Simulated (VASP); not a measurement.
# Na2S in VASP: notebook, part 2 of 2

VASP 6.6.1. Earlier steps stand in the parts before.

## Step 3: Single point, PBE (volume scaled by 1.02)

Input file INCAR:

```
SYSTEM = Na2S
PREC     = Accurate       ! precision mode
ENCUT    = 500            ! plane-wave cutoff, eV
EDIFF    = 1E-6           ! SCF threshold, eV
ISMEAR   = -1             ! smearing method
SIGMA    = 0.05           ! smearing width, eV
LREAL    = .False.        ! projectors in reciprocal space
LASPH    = .True.         ! aspherical terms in the spheres
NELM     = 120            ! most SCF steps
ALGO     = Normal         ! electronic algorithm
ISIF     = 2              ! what is computed and relaxed
LWAVE    = .False.        ! write WAVECAR
LCHARG   = .False.        ! write CHGCAR
GGA      = PE             ! functional
NBANDS   = 17             ! bands
GGA_COMPAT= .False.
```

Input file KPOINTS:

```
regular mesh
0
Gamma
  7 7 7
  0 0 0
```

Input file POSCAR:

```
Na2S
1.0
    0.0000000000      3.2951794397      3.2951794397
    3.2951794397      0.0000000000      3.2951794397
    3.2951794397      3.2951794397      0.0000000000
S Na
1 2
Direct
    0.0000000000      0.0000000000      0.0000000000
    0.7500000000      0.7500000000      0.7500000000
    0.2500000000      0.2500000000      0.2500000000
```

Potentials or basis: VASP PAW PBE potentials, release 64 (S, Na_pv).

Launch:

```
> cat potpaw_PBE.64/S/POTCAR potpaw_PBE.64/Na_pv/POTCAR > POTCAR
> mpirun -np 1 vasp_std > vasp.out
```

OUTCAR:

```text
SYSTEM = Na2S
   PREC = Accurate
   ENCUT = 500
   EDIFF = 1E-6
   ISMEAR = -1
   LREAL = .False.
   LASPH = .True.
   NELM = 120
   ISIF = 2
   GGA = PE

 ion  position               nearest neighbor table
   1  0.000  0.000  0.000-
   2  0.750  0.750  0.750-
   3  0.250  0.250  0.250-

  LATTYP: Found a face centered cubic cell.
 ALAT       =     6.5903588794

  Lattice vectors:

 A1 = (   0.0000000000,   3.2951794397,   3.2951794397)
 A2 = (   3.2951794397,   0.0000000000,   3.2951794397)
 A3 = (   3.2951794397,   3.2951794397,   0.0000000000)

Analysis of symmetry for initial positions (statically):
=====================================================================
 Subroutine PRICEL returns:
 Original cell was already a primitive cell.

 Routine SETGRP: Setting up the symmetry group for a
 face centered cubic supercell.

 Subroutine GETGRP returns: Found 48 space group operations
 (whereof 48 operations were pure point group operations)
 out of a pool of 48 trial point group operations.

The static configuration has the point symmetry O_h .

Analysis of symmetry for dynamics (positions and initial velocities):
=====================================================================
 Subroutine PRICEL returns:
 Original cell was already a primitive cell.

 Routine SETGRP: Setting up the symmetry group for a
 face centered cubic supercell.

 Subroutine GETGRP returns: Found 48 space group operations
 (whereof 48 operations were pure point group operations)
 out of a pool of 48 trial point group operations.

The dynamic configuration has the point symmetry O_h .

 Subroutine INISYM returns: Found 48 space group operations
 (whereof 48 operations are pure point group operations),
 and found     1 'primitive' translations

----------------------------------------------------------------------------------------

                                     Primitive cell

  volume of cell :      71.5595

  direct lattice vectors                    reciprocal lattice vectors
     0.000000000  3.295179440  3.295179440    -0.151736805  0.151736805  0.151736805
     3.295179440  0.000000000  3.295179440     0.151736805 -0.151736805  0.151736805
     3.295179440  3.295179440  0.000000000     0.151736805  0.151736805 -0.151736805

  length of vectors
     4.660087454  4.660087454  4.660087454     0.262815856  0.262815856  0.262815856

  position of ions in fractional coordinates (direct lattice)
     0.000000000  0.000000000  0.000000000
     0.750000000  0.750000000  0.750000000
     0.250000000  0.250000000  0.250000000

  ion indices of the primitive-cell ions
   primitive index   ion index
                 1           1
                 2           2
                 3           3

----------------------------------------------------------------------------------------

 KPOINTS: regular mesh

Automatic generation of k-mesh.
 Grid dimensions read from file:
 generate k-points for:    7    7    7

 Generating k-lattice:

  Cartesian coordinates                     Fractional coordinates (reciprocal lattice)
    -0.021676686  0.021676686  0.021676686     0.142857143  0.000000000  0.000000000
     0.021676686 -0.021676686  0.021676686     0.000000000  0.142857143  0.000000000
     0.021676686  0.021676686 -0.021676686     0.000000000  0.000000000  0.142857143

  Length of vectors
     0.037545122  0.037545122  0.037545122

  Shift w.r.t. Gamma in fractional coordinates (k-lattice)
     0.000000000  0.000000000  0.000000000

 Subroutine IBZKPT returns following result:
 ===========================================

 Found     20 irreducible k-points:

 Following reciprocal coordinates:
            Coordinates               Weight
  0.000000  0.000000  0.000000      1.000000
  0.142857  0.000000  0.000000      8.000000
  0.285714  0.000000  0.000000      8.000000
  0.428571  0.000000  0.000000      8.000000
  0.142857  0.142857  0.000000      6.000000
  0.285714  0.142857  0.000000     24.000000
[... 12 lines left out ...]
 -0.428571  0.428571  0.142857     24.000000
 -0.285714  0.428571  0.142857     24.000000
   k-points           NKPTS =     20   k-points in BZ     NKDIM =     20   number of bands    NBANDS=     17
   number of dos      NEDOS =    301   number of ions     NIONS =      3
   total plane-waves  NPLWV =  46656
   dimension x,y,z NGX =    36 NGY =   36 NGZ =   36
   dimension x,y,z NGXF=    72 NGYF=   72 NGZF=   72
   ions per type =               1   2
   NGX,Y,Z   is equivalent  to a cutoff of  12.84, 12.84, 12.84 a.u.
   NGXF,Y,Z  is equivalent  to a cutoff of  25.69, 25.69, 25.69 a.u.
 SYSTEM =  Na2S
   PREC   = accura    normal or accurate (medium, high low for compatibility)
   ISTART =      0    job   : 0-new  1-cont  2-samecut
   ICHARG =      2    charge: 1-file 2-atom 10-const
   ISPIN  =      1    spin polarized calculation?
   LNONCOLLINEAR =      F non collinear calculations
   LSORBIT =      F    spin-orbit coupling
   LASPH  =      T    aspherical Exc in radial PAW
   ENCUT  =  500.0 eV  36.75 Ry    6.06 a.u.   8.50  8.50  8.50*2*pi/ulx,y,z
   NELM   =    120;   NELMIN=  2; NELMDL= -5     # of ELM steps
   EDIFF  = 0.1E-05   stopping-criterion for ELM
   LREAL  =      F    real-space projection
   EDIFFG = 0.1E-04   stopping-criterion for IOM
   NSW    =      0    number of steps for IOM
   IBRION =     -1    ionic relax: 0-MD 1-quasi-New 2-CG
   NFREE  =      0    steps in history (QN), initial steepest desc. (CG)
   ISIF   =      2    stress and relaxation
   ISYM   =      2    0-nonsym 1-usesym 2-fastsym
   POTIM  = 0.5000    time-step for ionic-motion
   TEBEG  =    0.0;   TEEND  =   0.0 temperature during run
   PSTRESS=    0.0 pullay stress
   NELECT =      20.0000    total number of electrons
   NUPDOWN=      -1.0000    fix difference up-down
   EMIN   =  10.00;   EMAX   =-10.00  energy-range for DOS
   EFERMI =   0.00;   METHOD = LEGACY
   ISMEAR =    -1;   SIGMA  =   0.05  broadening in eV -4-tet -1-fermi 0-gaus
   EFERMI_NEDOS =   21; number of points for ismear=-14 and -15
   IALGO  =     38    algorithm
   IMIX   =      4    mixing-type and parameters
     AMIX     =   0.40;   BMIX     =  1.00
     AMIX_MAG =   1.60;   BMIX_MAG =  1.00
  volume/ion in A,a.u.               =      23.85       160.97
  Fermi-wavevector in a.u.,A,eV,Ry     =   1.070358  2.022683 15.587738  1.145666
  Thomas-Fermi vector in A             =   2.206066
   LORBIT       =      0    0 simple, 1 ext, 2 COOP (PROOUT), +10 PAW based schemes
   GGA     = PE    functional components
   LHFCALC =     F    Hartree Fock is set to
   AEXX    =    0.0000 exact exchange contribution
   IVDW    =     0    specifies the selected vdW correction
   LEPSILON=     F    determine dielectric tensor
   LRPA    =     F    only Hartree local field effects (RPA)
 non-spin polarized calculation
  energy-cutoff  :      500.00
  volume of cell :       71.56
 maximum number of plane-waves:      1837
 NGX is ok and might be reduce to    36
   NGX = 17   NGY = 17   NGZ = 17

 number of electron      20.0000003 magnetization

 Free energy of the ion-electron system (eV)
  ---------------------------------------------------
  ext. energy  EPLUGINS =         0.00000000
  ---------------------------------------------------
  free energy    TOTEN  =        -9.97565214 eV

  energy without entropy =       -9.97565214  energy(sigma->0) =       -9.97565214

 E-fermi :   1.1725     XC(G=0):  -7.7386

 val. band max:        0.0938309445   @ k =   0.0000   0.0000   0.0000
 cond. band min:       2.5063321655   @ k =   0.0000   0.0000   0.0000
 fundamental gap:      2.4125012210
 Fermi energy:         1.1725248430

 k-point     1 :       0.0000    0.0000    0.0000
  band No.  band energies     occupation
      1     -22.1962      2.00000
      2     -22.1962      2.00000
      3     -22.1962      2.00000
      4     -22.1464      2.00000
      5     -22.1464      2.00000
      6     -22.1464      2.00000
[... 9 lines left out ...]
     16       9.3970      0.00000
     17      11.1889      0.00000
[... 361 lines left out ...]
 k-point    20 :      -0.2857    0.4286    0.1429
  band No.  band energies     occupation
      1     -22.2147      2.00000
      2     -22.2074      2.00000
      3     -22.1810      2.00000
      4     -22.1654      2.00000
      5     -22.1407      2.00000
      6     -22.1363      2.00000
[... 9 lines left out ...]
     16      10.4764      0.00000
     17      12.5179      0.00000

------------------------ aborting loop because EDIFF is reached ----------------------------------------

  FORCE on cell =-STRESS in cart. coord.  units (eV):
  Direction    XX          YY          ZZ          XY          YZ          ZX
  --------------------------------------------------------------------------------------
  -------------------------------------------------------------------------------------
  Total       -0.1221149     -0.1221149     -0.1221149      0.0000000     -0.0000000      0.0000000
  in kB       -2.7340849     -2.7340849     -2.7340849      0.0000000     -0.0000000      0.0000000
  external PRESSURE =      -2.7340849 kB  Pullay stress =       0.0000000 kB

 VOLUME and BASIS-vectors are now :
 -----------------------------------------------------------------------------
  energy-cutoff  :      500.00
  volume of cell :       71.56
      direct lattice vectors                 reciprocal lattice vectors
     0.000000000  3.295179440  3.295179440    -0.151736805  0.151736805  0.151736805
     3.295179440  0.000000000  3.295179440     0.151736805 -0.151736805  0.151736805
     3.295179440  3.295179440  0.000000000     0.151736805  0.151736805 -0.151736805

 POSITION                                       TOTAL-FORCE (eV/Angst)
 -----------------------------------------------------------------------------------
      0.00000      0.00000      0.00000         0.000000      0.000000      0.000000
      4.94277      4.94277      4.94277         0.000000     -0.000000     -0.000000
      1.64759      1.64759      1.64759        -0.000000      0.000000     -0.000000
 -----------------------------------------------------------------------------------
    total drift:                                0.000000      0.000000      0.000000

  FREE ENERGIE OF THE ION-ELECTRON SYSTEM (eV)
  ---------------------------------------------------
  free  energy   TOTEN  =        -9.9756521396 eV

  energy  without entropy=       -9.9756521395  energy(sigma->0) =       -9.97565214
```

Wall time 23 s (1 thread of Intel Xeon 6975P-C, shared host); peak memory 0.19 GiB.

What came out:

```
Free energy            : -9.9757 eV
Pressure               : -0.3 GPa
Band gap on the k mesh : 2.41 eV, direct
```

Caveat: the cell differs from its parent crystal (volume scaled by 1.02).

## Step 4: Single point, PBE (atoms moved at random)

Input file INCAR:

```
PREC = Accurate
ENCUT = 500
EDIFF = 1E-6
ISMEAR = -1
SIGMA = 0.05
LREAL = F
LASPH = T
NELM = 120
ALGO = Normal
ISIF = 2
LWAVE = F
LCHARG = F
GGA = PE
NBANDS = 17
GGA_COMPAT = F
```

Input file KPOINTS:

```
Automatic mesh
0
Gamma
  7 7 7
```

Input file POSCAR:

```
Na2S
1.0
    0.0000000000      3.2735000000      3.2735000000
    3.2735000000      0.0000000000      3.2735000000
    3.2735000000      3.2735000000      0.0000000000
S Na
1 2
Direct
    0.0024510000     -0.0041760000     -0.0004570000
    0.7428650000      0.7467610000      0.7588160000
    0.2636860000      0.2420640000      0.2423930000
```

Launch:

```
> cat potpaw_PBE.64/S/POTCAR potpaw_PBE.64/Na_pv/POTCAR > POTCAR
> mpirun -np 1 vasp_std > vasp.out
```

It took 3.2 min on 1 thread of Intel Xeon 6975P-C, shared host; peak memory 0.31 GiB.

The run converged. Its results:

- Free energy: -9.9695 eV
- Pressure: 0.3 GPa
- Largest force: 0.135 eV/Å
- Band gap on the k mesh: 2.45 eV, direct

Forces on the atoms (eV/Å):
```
S   -0.005  0.017 -0.003
Na  -0.101  0.017  0.080
Na   0.105 -0.034 -0.077
```

Stress tensor (GPa, compression positive):
```
 0.32 -0.17 -0.05
-0.17  0.30  0.22
-0.05  0.22  0.31
```

Levels at points of the mesh, in eV from the valence-band top:
| k point | band 7 | band 8 | band 9 | band 10 | band 11 | band 12 | band 13 | band 14 |
| --- | --- | --- | --- | --- | --- | --- | --- | --- |
| (0.00, 0.00, 0.00) | -10.17 | -0.06 | -0.02 | 0.00 | 2.45 | 7.70 | 7.70 | 7.72 |

Caveat: the cell differs from its parent crystal (atoms moved at random).

## Step 5: Single point, PBEsol

This run uses another cell than the first one, of 23.39 Å³/atom, 1.064 times its volume.

Input file INCAR:

```
SYSTEM = Na2S
PREC = Accurate
ENCUT = 500
EDIFF = 1E-6
ISMEAR = -1
SIGMA = 0.05
LREAL = .FALSE.
LASPH = .TRUE.
NELM = 120
ALGO = Normal
ISIF = 2
LWAVE = .FALSE.
LCHARG = .FALSE.
GGA = PS
NBANDS = 17
GGA_COMPAT = .FALSE.
```

Input file KPOINTS:

```
Automatic mesh
0
G
  7 7 7
  0 0 0
```

Input file POSCAR:

```
Na2S
1.0
    0.0000000000      3.2735000000      3.2735000000
    3.2735000000      0.0000000000      3.2735000000
    3.2735000000      3.2735000000      0.0000000000
S Na
1 2
Direct
    0.0000000000      0.0000000000      0.0000000000
    0.7500000000      0.7500000000      0.7500000000
    0.2500000000      0.2500000000      0.2500000000
```

Launch:

```
> cat potpaw_PBE.64/S/POTCAR potpaw_PBE.64/Na_pv/POTCAR > POTCAR
> mpirun -np 1 vasp_std > vasp.out
```

It took 32 s on 1 thread of Intel Xeon Platinum 8259CL at 2.50GHz (Skylake/Cascade Lake), shared host; peak memory 0.19 GiB.

The run converged. Its results:

```
Free energy            : -10.3730 eV
Pressure               : -0.5 GPa
Band gap on the k mesh : 2.36 eV, direct
```

Levels at points of the mesh, in eV from the valence-band top:
```tsv
k point	band 7	band 8	band 9	band 10	band 11	band 12	band 13	band 14
(0.00, 0.00, 0.00)	-10.12	0.00	0.00	0.00	2.36	7.65	7.65	7.65
```

Caveat: the PAW data sets were made with another functional, which shifts forces and pressure a little.

## Step 6: Overview

| level | cell | gap on the mesh (eV) | pressure (GPa) |
| --- | --- | --- | --- |
| PBE | a = 4.535 Å, angles 60.0°, 3 atoms | 2.69 | 2.4 |
| PBE | a = 4.660 Å, angles 60.0°, 3 atoms | 2.41 | -0.3 |
| PBE | a = 4.629 Å, angles 60.0°, 3 atoms | 2.45 | 0.3 |
| PBEsol | a = 4.629 Å, angles 60.0°, 3 atoms | 2.36 | -0.5 |

Alike in all rows: task single point; potentials or basis VASP PAW PBE potentials, release 64 (S, Na_pv); no spin polarisation; k mesh 7 × 7 × 7; cutoff (eV) 500; smearing fermi-dirac 0.05 eV.

Caveats: the PAW data sets were made with another functional, which shifts forces and pressure a little (some runs).

Absolute energies hang on the potentials; compare differences alone.
